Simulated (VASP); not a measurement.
Input of a VASP 6.6.1 run:

Contents of POSCAR:

```
Os
1.0
   -1.4992096336      1.4992096336      1.4992096336
    1.4992096336     -1.4992096336      1.4992096336
    1.4992096336      1.4992096336     -1.4992096336
Os
1
Direct
    0.0000000000      0.0000000000      0.0000000000
```

File INCAR.step1:

```
SYSTEM = Os
ALGO = Normal
EDIFF = 1E-5
ENCUT = 520
GGA = PE
GGA_COMPAT = .FALSE.
ISIF = 2
ISMEAR = 0
LASPH = .TRUE.
LCHARG = .FALSE.
LREAL = .FALSE.
LWAVE = .TRUE.
NBANDS = 10
NELM = 120
PREC = Accurate
SIGMA = 0.05
```

INCAR.step2

```
SYSTEM = Os
ALGO = Normal
EDIFF = 1E-6
ENCUT = 520
GGA = PE
GGA_COMPAT = .FALSE.
HFSCREEN = 0.2079
ISIF = 2
ISMEAR = 0
ISTART = 1
LASPH = .TRUE.
LCHARG = .FALSE.
LHFCALC = .TRUE.
LREAL = .FALSE.
LWAVE = .FALSE.
NBANDS = 10
NELM = 120
PREC = Accurate
PRECFOCK = Normal
SIGMA = 0.05
```

Contents of KPOINTS:

```
k-points
0
G
  10 10 10
  0 0 0
```

Potentials or basis: VASP PAW PBE potentials, release 64 (Os).

Launch:

```sh
$ cat potpaw_PBE.64/Os/POTCAR > POTCAR
$ cp INCAR.step1 INCAR
$ mpirun -np 1 vasp_std > vasp.out
$ cp INCAR.step2 INCAR
$ mpirun -np 1 vasp_std > vasp.out
```

Predict the band gap on the k mesh.

zero (bands 4 and 5 overlap by 5.33 eV).

What does it give for the pressure?

28.4 GPa.

Caveat: the cell stands under pressure; the PAW data sets were made with another functional, which shifts forces and pressure a little; spin-orbit coupling is left out, which moves the levels of the heavy elements.

Timing: the HSE06 single point behind this took 97 min of wall time on one MPI rank of Intel Xeon 8259CL. The host was shared with other jobs.
